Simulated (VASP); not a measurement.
The system is LaTl.

```
La Tl
1.0
     3.98780    0.00000    0.00000
     0.00000    3.98780    0.00000
     0.00000    0.00000    3.98780
La Tl
1 1
Direct
  0.00000 0.00000 0.00000
  0.50000 0.50000 0.50000
```

- Program: VASP 6.6.1
- Task: relaxation of cell and atoms
- Functional: PBEsol
- Potentials or basis: VASP PAW PBE potentials, release 64 (La, Tl_d)
- Cutoff: 500 eV
- k mesh: 8 × 8 × 8
- Occupations: fermi-dirac, width 0.05 eV
- Spin: no spin polarisation

At the start: pressure -2.6 GPa; volume 31.71 Å³/atom.

**Question.** How do energy, volume and symmetry change on relaxing?

**Answer.** Over 3 steps the energy falls by 14.6 meV/atom and the volume is 30.01 Å³/atom (-5.3 %); space group Pm-3m (No. 221, to 0.1 Å) before and after.

Step by step:
| step | energy change (eV) | largest force (eV/Å) | pressure (GPa) | volume (Å³) |
| --- | --- | --- | --- | --- |
| 1 | 0.0000 | 0.0000 | -2.63 | 63.42 |
| 2 | -0.0245 | 0.0000 | 1.22 | 58.76 |
| 3 | -0.0292 | 0.0000 | 0.00 | 60.03 |

Final structure:
```xyz
2
Lattice="3.9155 0.0000 0.0000 0.0000 3.9155 0.0000 0.0000 0.0000 3.9155" Properties=species:S:1:pos:R:3 pbc="T T T"
La    0.0000    0.0000    0.0000
Tl    1.9577    1.9577    1.9577
```

Caveat: the PAW data sets were made with another functional, which shifts forces and pressure a little.

Cost: the PBEsol cell relaxation behind this (2 atoms in its input) needed 2.9 min of wall time on one MPI rank of Intel Xeon 8481C. The command was `mpirun -np 1 vasp_std > vasp.out`. The host was shared with other jobs.
